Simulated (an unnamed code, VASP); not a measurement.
## Two plane-wave programs on Na

```
CELL_PARAMETERS angstrom
3.20379 -1.87066 -0.04013
3.20379 1.87066 -0.04013
-2.29687 0.00000 9.13117
ATOMIC_POSITIONS crystal
Na 0.00000 0.00000 0.00000
Na 0.22599 0.22599 0.66667
Na 0.77401 0.77401 0.33333
```

Alike in both runs: functional PBEsol; k mesh 14 × 14 × 6; occupations gaussian, width 0.1 eV; no spin polarisation.

The unnamed code relaxed the structure, and its values are those at the end. VASP's run is a single point on that final structure, the one shown.

```csv
,VASP,unnamed code
version,VASP 6.6.1,unnamed code
potentials or method,"VASP PAW PBE potentials, release 64 (Na_pv)","scalar-relativistic, plane waves, PAW"
plane-wave cutoff (eV),520,420
valence electrons in the cell,21,27
```

```tsv
	VASP	unnamed code	unnamed code less VASP
gap on the k mesh at the Fermi level (eV)	none	none	-
pressure (GPa)	0.0	0.0	0.00
```

VASP's potentials were made for PBE, not for PBEsol. A gap of «none» marks a metal or a gap that the smearing closes. VASP's potentials hold 21 valence electrons a cell and the unnamed code's 27, so a difference there can come from the potentials and not from the codes.

Cost of the runs:

|  | unnamed code | VASP |
| --- | --- | --- |
| wall time | 113 s | not given |
| run on | 1 thread | 1 core |
| processor | not recorded | AMD EPYC 9R45 (Zen 5) |
| launch command | `dft run input.yaml --threads 1 --pin off --max-ram 1331MiB --backend cpu --events-out ev --progress --plain --runs-dir out` | `mpirun -np 1 vasp_std > vasp.out` |

Each time is that of a single run on a host shared with other jobs, which can slow it. The unnamed code's time covers its whole relaxation, of 6 steps. The unnamed code was a development build.
